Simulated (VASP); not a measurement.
NbCd3: single point with PBEsol

NbCd3:

```xyz
4
Lattice="4.2150 0.0000 0.0000 0.0000 4.2150 0.0000 0.0000 0.0000 4.2150" Properties=species:S:1:pos:R:3 pbc="T T T"
Nb   -0.0393    0.0748    0.0480
Cd   -0.0075    2.0698    2.1269
Cd    2.0932    0.0000    2.0898
Cd    2.1269    2.0876   -0.0344
```

```json
{
  "Program": "VASP 6.6.1",
  "Task": "single point",
  "Functional": "PBEsol",
  "Potentials or basis": "VASP PAW PBE potentials, release 64 (Nb_sv, Cd)",
  "Cutoff": "520 eV",
  "k mesh": "5 × 5 × 5",
  "Occupations": "fermi-dirac, width 0.08 eV",
  "Spin": "no spin polarisation",
  "Dipole correction": "no",
  "Further INCAR settings": "ALGO = Normal; EDIFF = 1e-06; NBANDS = 32"
}
```

```
Pressure               : 2.6 GPa
Largest force          : 1.064 eV/Å
Band gap on the k mesh : zero (an odd number of electrons rules out a gap without spin polarisation)
```

Forces in eV/Å, atoms in the order of the input:
```
Nb   0.371 -0.903 -0.424
Cd   0.048  0.564  0.016
Cd  -0.119 -0.137  0.200
Cd  -0.301  0.475  0.208
```

Stress tensor (GPa, compression positive):
```
 2.62 -0.25 -0.09
-0.25  2.44  0.10
-0.09  0.10  2.60
```

Levels at points of the mesh, in eV from the Fermi level:
```
           k point  band 22  band 23  band 24  band 25  band 26  band 27  band 28  band 29
(0.00, 0.00, 0.00)    -0.85     0.30     0.32     0.36     1.39     1.40     1.41     5.64
```

Run time: 58 s on 1 thread of Intel(R) Xeon(R) Platinum 8488C (Sapphire Rapids) (shared host), peak memory 0.25 GiB.

Caveat: the PAW data sets were made with another functional, which shifts forces and pressure a little.
